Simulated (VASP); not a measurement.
# Na16H (a cell with a defect) in VASP: single point with PBE

Aim: the single point of Na16H (a cell with a defect) with PBE.

All numbers are computed with VASP 6.6.1; they aren't measurements. Logs are shortened: lines on timing, memory, paths and dates and some standing lists are left out, and cuts for length are marked.

### 1 The cell of the first run

The cell holds a defect, 17 atoms: a = 8.460 Å, b = 8.460 Å, c = 8.460 Å, α = 90.00°, β = 90.00°, γ = 90.00°.

### 2 Single point, PBE

Input file INCAR:

```
PREC = Accurate
ENCUT = 520
EDIFF = 1E-6
ISMEAR = 0
SIGMA = 0.15
LREAL = Auto
LASPH = True
NELM = 60
ALGO = Normal
ISIF = 2
LWAVE = False
LCHARG = False
GGA = PE
NBANDS = 70
```

Input file KPOINTS:

```
Automatic mesh
0
Gamma
  2 2 2
```

Input file POSCAR:

```
Na16H
1.0
    8.4600000000      0.0000000000      0.0000000000
    0.0000000000      8.4600000000      0.0000000000
    0.0000000000      0.0000000000      8.4600000000
Na H
16 1
Direct
   -0.0000613475     -0.0003888889     -0.0113715130
    0.4911329787     -0.0002957447      0.0087139480
   -0.0068552009      0.4998450355     -0.0099070922
    0.0062638298     -0.0003157210      0.5082721040
    0.2411581560      0.2601029551      0.2468093381
    0.5108230496      0.4998786052      0.0072457447
    0.4840528369     -0.0002411348      0.4874719858
    0.7544827423      0.2441125296      0.2544124113
   -0.0010790780      0.4998710402      0.5107730496
    0.2411566194      0.7395189125      0.2468094563
    0.2636452719      0.2549893617      0.7511134752
    0.5050073286      0.4999034279      0.4935226950
    0.7545132388      0.7555881797      0.2544378251
    0.7451644208      0.2347919622      0.7477666667
    0.2637092199      0.7446784870      0.7511417258
    0.7453932624      0.7652990544      0.7478992908
    0.8426666667     -0.0000652482      0.7810686761
```

Potentials or basis: VASP PAW PBE potentials, release 64 (Na_pv, H).

The run is started by

```bash
cat potpaw_PBE.64/Na_pv/POTCAR potpaw_PBE.64/H/POTCAR > POTCAR
mpirun -np 1 vasp_std > vasp.out
```

OUTCAR:

```text
PREC = Accurate
   ENCUT = 520
   EDIFF = 1E-6
   ISMEAR = 0
   LREAL = Auto
   LASPH = True
   NELM = 60
   ISIF = 2
   GGA = PE

 ion  position               nearest neighbor table
   1  1.000  1.000  0.989-
   2  0.491  1.000  0.009-
   3  0.993  0.500  0.990-
   4  0.006  1.000  0.508-
   5  0.241  0.260  0.247-
   6  0.511  0.500  0.007-
[... 9 lines left out ...]
  16  0.745  0.765  0.748-
  17  0.843  1.000  0.781-

  LATTYP: Found a simple cubic cell.
 ALAT       =     8.4600000000

  Lattice vectors:

 A1 = (   8.4600000000,   0.0000000000,   0.0000000000)
 A2 = (   0.0000000000,   8.4600000000,   0.0000000000)
 A3 = (   0.0000000000,   0.0000000000,   8.4600000000)

Analysis of symmetry for initial positions (statically):
=====================================================================
 Subroutine PRICEL returns:
 Original cell was already a primitive cell.

 Routine SETGRP: Setting up the symmetry group for a
 simple cubic supercell.

 Subroutine GETGRP returns: Found  1 space group operations
 (whereof  1 operations were pure point group operations)
 out of a pool of 48 trial point group operations.

The static configuration has the point symmetry C_1 .

Analysis of symmetry for dynamics (positions and initial velocities):
=====================================================================
 Subroutine PRICEL returns:
 Original cell was already a primitive cell.

 Routine SETGRP: Setting up the symmetry group for a
 simple cubic supercell.

 Subroutine GETGRP returns: Found  1 space group operations
 (whereof  1 operations were pure point group operations)
 out of a pool of 48 trial point group operations.

The dynamic configuration has the point symmetry C_1 .

 Subroutine INISYM returns: Found  1 space group operations
 (whereof  1 operations are pure point group operations),
 and found     1 'primitive' translations

----------------------------------------------------------------------------------------

                                     Primitive cell

  volume of cell :     605.4957

  direct lattice vectors                    reciprocal lattice vectors
     8.460000000  0.000000000  0.000000000     0.118203310  0.000000000  0.000000000
     0.000000000  8.460000000  0.000000000     0.000000000  0.118203310  0.000000000
     0.000000000  0.000000000  8.460000000     0.000000000  0.000000000  0.118203310

  length of vectors
     8.460000000  8.460000000  8.460000000     0.118203310  0.118203310  0.118203310

  position of ions in fractional coordinates (direct lattice)
     0.999938652  0.999611111  0.988628487
     0.491132979  0.999704255  0.008713948
     0.993144799  0.499845036  0.990092908
     0.006263830  0.999684279  0.508272104
     0.241158156  0.260102955  0.246809338
     0.510823050  0.499878605  0.007245745
[... 9 lines left out ...]
     0.745393262  0.765299054  0.747899291
     0.842666667  0.999934752  0.781068676

  ion indices of the primitive-cell ions
   primitive index   ion index
                 1           1
                 2           2
                 3           3
                 4           4
                 5           5
                 6           6
[... 9 lines left out ...]
                16          16
                17          17

----------------------------------------------------------------------------------------

 KPOINTS: Automatic mesh

Automatic generation of k-mesh.
 Grid dimensions read from file:
 generate k-points for:    2    2    2

 Generating k-lattice:

  Cartesian coordinates                     Fractional coordinates (reciprocal lattice)
     0.059101655  0.000000000  0.000000000     0.500000000  0.000000000  0.000000000
     0.000000000  0.059101655  0.000000000     0.000000000  0.500000000  0.000000000
     0.000000000  0.000000000  0.059101655     0.000000000  0.000000000  0.500000000

  Length of vectors
     0.059101655  0.059101655  0.059101655

  Shift w.r.t. Gamma in fractional coordinates (k-lattice)
     0.000000000  0.000000000  0.000000000

 Subroutine IBZKPT returns following result:
 ===========================================

 Found      8 irreducible k-points:

 Following reciprocal coordinates:
            Coordinates               Weight
  0.000000  0.000000  0.000000      1.000000
  0.500000  0.000000  0.000000      1.000000
  0.000000  0.500000  0.000000      1.000000
  0.000000  0.000000  0.500000      1.000000
  0.500000  0.500000  0.000000      1.000000
  0.000000  0.500000  0.500000      1.000000
  0.500000  0.000000  0.500000      1.000000
  0.500000  0.500000  0.500000      1.000000
   k-points           NKPTS =      8   k-points in BZ     NKDIM =      8   number of bands    NBANDS=     70
   number of dos      NEDOS =    301   number of ions     NIONS =     17
   total plane-waves  NPLWV = 262144
   dimension x,y,z NGX =    64 NGY =   64 NGZ =   64
   dimension x,y,z NGXF=   128 NGYF=  128 NGZF=  128
   ions per type =              16   1
   NGX,Y,Z   is equivalent  to a cutoff of  12.58, 12.58, 12.58 a.u.
   NGXF,Y,Z  is equivalent  to a cutoff of  25.15, 25.15, 25.15 a.u.
 SYSTEM =  unknown system
   PREC   = accura    normal or accurate (medium, high low for compatibility)
   ISTART =      0    job   : 0-new  1-cont  2-samecut
   ICHARG =      2    charge: 1-file 2-atom 10-const
   ISPIN  =      1    spin polarized calculation?
   LNONCOLLINEAR =      F non collinear calculations
   LSORBIT =      F    spin-orbit coupling
   LASPH  =      T    aspherical Exc in radial PAW
   ENCUT  =  520.0 eV  38.22 Ry    6.18 a.u.  15.73 15.73 15.73*2*pi/ulx,y,z
   NELM   =     60;   NELMIN=  2; NELMDL= -5     # of ELM steps
   EDIFF  = 0.1E-05   stopping-criterion for ELM
   LREAL  =      T    real-space projection
   EDIFFG = 0.1E-04   stopping-criterion for IOM
   NSW    =      0    number of steps for IOM
   IBRION =     -1    ionic relax: 0-MD 1-quasi-New 2-CG
   NFREE  =      0    steps in history (QN), initial steepest desc. (CG)
   ISIF   =      2    stress and relaxation
   ISYM   =      2    0-nonsym 1-usesym 2-fastsym
   POTIM  = 0.5000    time-step for ionic-motion
   TEBEG  =    0.0;   TEEND  =   0.0 temperature during run
   PSTRESS=    0.0 pullay stress
   NELECT =     113.0000    total number of electrons
   NUPDOWN=      -1.0000    fix difference up-down
   EMIN   =  10.00;   EMAX   =-10.00  energy-range for DOS
   EFERMI =   0.00;   METHOD = LEGACY
   ISMEAR =     0;   SIGMA  =   0.15  broadening in eV -4-tet -1-fermi 0-gaus
   EFERMI_NEDOS =   21; number of points for ismear=-14 and -15
   IALGO  =     38    algorithm
   IMIX   =      4    mixing-type and parameters
     AMIX     =   0.40;   BMIX     =  1.00
     AMIX_MAG =   1.60;   BMIX_MAG =  1.00
  volume/ion in A,a.u.               =      35.62       240.36
  Fermi-wavevector in a.u.,A,eV,Ry     =   0.935543  1.767921 11.908383  0.875241
  Thomas-Fermi vector in A             =   2.062462
   LORBIT       =      0    0 simple, 1 ext, 2 COOP (PROOUT), +10 PAW based schemes
   GGA     = PE    functional components
   LHFCALC =     F    Hartree Fock is set to
   AEXX    =    0.0000 exact exchange contribution
   IVDW    =     0    specifies the selected vdW correction
   LEPSILON=     F    determine dielectric tensor
   LRPA    =     F    only Hartree local field effects (RPA)
 non-spin polarized calculation
 Gauss-broadening in eV      SIGMA  =   0.15
  energy-cutoff  :      520.00
  volume of cell :      605.50
 maximum number of plane-waves:     16384
 NGX is ok and might be reduce to    64

 number of electron     113.0000001 magnetization

 Free energy of the ion-electron system (eV)
  ---------------------------------------------------
  ext. energy  EPLUGINS =         0.00000000
  ---------------------------------------------------
  free energy    TOTEN  =       -23.98255154 eV

  energy without entropy =      -23.77407658  energy(sigma->0) =      -23.87831406

 E-fermi :   0.1660     XC(G=0):  -6.4696

 val. band max:        0.0028698104   @ k =   0.0000   0.0000   0.0000
 cond. band min:       0.1993391100   @ k =   0.5000   0.0000   0.5000
 fundamental gap:      0.1964692996
 Fermi energy:         0.1660301412

 k-point     1 :       0.0000    0.0000    0.0000
  band No.  band energies     occupation
      1     -24.7185      2.00000
      2     -24.7089      2.00000
      3     -24.7085      2.00000
      4     -24.7079      2.00000
      5     -24.7073      2.00000
      6     -24.6948      2.00000
[... 60 lines left out ...]
     67       1.4873      0.00000
     68       2.4359      0.00000

 k-point     2 :       0.5000    0.0000    0.0000
  band No.  band energies     occupation
      1     -24.7185      2.00000
      2     -24.7082      2.00000
      3     -24.7080      2.00000
      4     -24.7079      2.00000
      5     -24.7079      2.00000
      6     -24.6949      2.00000
[... 60 lines left out ...]
     67       1.9830      0.00000
     68       1.9934      0.00000

 k-point     3 :       0.0000    0.5000    0.0000
  band No.  band energies     occupation
      1     -24.7185      2.00000
      2     -24.7087      2.00000
      3     -24.7085      2.00000
      4     -24.7078      2.00000
      5     -24.7072      2.00000
      6     -24.6948      2.00000
[... 344 lines left out ...]
     67       2.5043      0.00000
     68       2.5122      0.00000

 k-point     8 :       0.5000    0.5000    0.5000
  band No.  band energies     occupation
      1     -24.7183      2.00000
      2     -24.7082      2.00000
      3     -24.7080      2.00000
      4     -24.7076      2.00000
      5     -24.7075      2.00000
      6     -24.6951      2.00000
[... 60 lines left out ...]
     67       2.5006      0.00000
     68       2.5048      0.00000
 [bands above 68 left out]

------------------------ aborting loop because EDIFF is reached ----------------------------------------

  FORCE on cell =-STRESS in cart. coord.  units (eV):
  Direction    XX          YY          ZZ          XY          YZ          ZX
  --------------------------------------------------------------------------------------
  -------------------------------------------------------------------------------------
  Total       -0.4543980     -0.0626995     -0.6045981      0.0030800      0.0005142      0.2575012
  in kB       -1.2023638     -0.1659066     -1.5998020      0.0081498      0.0013605      0.6813634
  external PRESSURE =      -0.9893575 kB  Pullay stress =       0.0000000 kB

 VOLUME and BASIS-vectors are now :
 -----------------------------------------------------------------------------
  energy-cutoff  :      520.00
  volume of cell :      605.50
      direct lattice vectors                 reciprocal lattice vectors
     8.460000000  0.000000000  0.000000000     0.118203310  0.000000000  0.000000000
     0.000000000  8.460000000  0.000000000     0.000000000  0.118203310  0.000000000
     0.000000000  0.000000000  8.460000000     0.000000000  0.000000000  0.118203310

 POSITION                                       TOTAL-FORCE (eV/Angst)
 -----------------------------------------------------------------------------------
      8.45948      8.45671      8.36380         0.024205      0.001125      0.036863
      4.15498      8.45750      0.07372        -0.000018      0.000711     -0.004167
      8.40201      4.22869      8.37619        -0.000172      0.000280     -0.000302
      0.05299      8.45733      4.29998        -0.065349      0.001085      0.101188
      2.04020      2.20047      2.08801        -0.000473      0.003360      0.001950
      4.32156      4.22897      0.06130         0.001060      0.000222      0.000789
[... 9 lines left out ...]
      6.30603      6.47443      6.32723        -0.034518     -0.094226     -0.009120
      7.12896      8.45945      6.60784         0.094008      0.002975     -0.133983
 -----------------------------------------------------------------------------------
    total drift:                                0.000582     -0.000886     -0.000099

  FREE ENERGIE OF THE ION-ELECTRON SYSTEM (eV)
  ---------------------------------------------------
  free  energy   TOTEN  =       -23.9825515361 eV

  energy  without entropy=      -23.7740765776  energy(sigma->0) =      -23.87831406
```

It took 8.5 min on 1 thread of Intel Xeon Platinum 8488C (Sapphire Rapids), shared host; peak memory 0.64 GiB.

What came out:

```
Free energy            : -23.9826 eV
Pressure               : -0.1 GPa
Largest force          : 0.164 eV/Å
Band gap on the k mesh : zero (an odd number of electrons rules out a gap without spin polarisation)
```

Forces in eV/Å, atoms in the order of the input:
```
Na   0.024  0.001  0.037
Na   0.000  0.001 -0.004
Na   0.000  0.000  0.000
Na  -0.065  0.001  0.101
Na   0.000  0.003  0.002
Na   0.001  0.000  0.001
Na  -0.002  0.000  0.001
Na   0.000 -0.002  0.006
Na   0.000  0.000 -0.001
Na   0.000 -0.003  0.002
Na   0.007  0.000  0.000
Na   0.001  0.000  0.000
Na   0.000  0.002  0.006
Na  -0.032  0.088 -0.008
Na   0.006  0.000  0.000
Na  -0.035 -0.094 -0.009
H    0.094  0.003 -0.134
```

Stress tensor (GPa, compression positive):
```
-0.12  0.00  0.07
 0.00 -0.02  0.00
 0.07  0.00 -0.16
```

Levels at points of the mesh, in eV from the Fermi level:
```csv
k point,band 54,band 55,band 56,band 57,band 58,band 59
"(0.00, 0.00, 0.00)",-0.99,-0.96,-0.16,0.85,0.87,0.87
"(0.50, 0.00, 0.00)",-0.47,-0.47,-0.46,-0.46,-0.44,0.50
"(0.00, 0.50, 0.00)",-0.48,-0.47,-0.46,-0.46,-0.44,0.54
"(0.00, 0.00, 0.50)",-0.47,-0.47,-0.47,-0.45,-0.45,0.52
"(0.50, 0.50, 0.00)",0.03,0.04,0.04,0.04,0.05,0.06
"(0.00, 0.50, 0.50)",0.04,0.04,0.05,0.05,0.05,0.05
"(0.50, 0.00, 0.50)",0.03,0.03,0.04,0.04,0.05,0.05
"(0.50, 0.50, 0.50)",-1.51,-1.50,-1.49,0.16,2.28,2.29
```

Caveat: the k points lie up to 0.37 Å⁻¹ apart, too coarse for converged energies and pressures of a metal.

The gap in the log of VASP goes by the Fermi energy; the results here count the filled bands.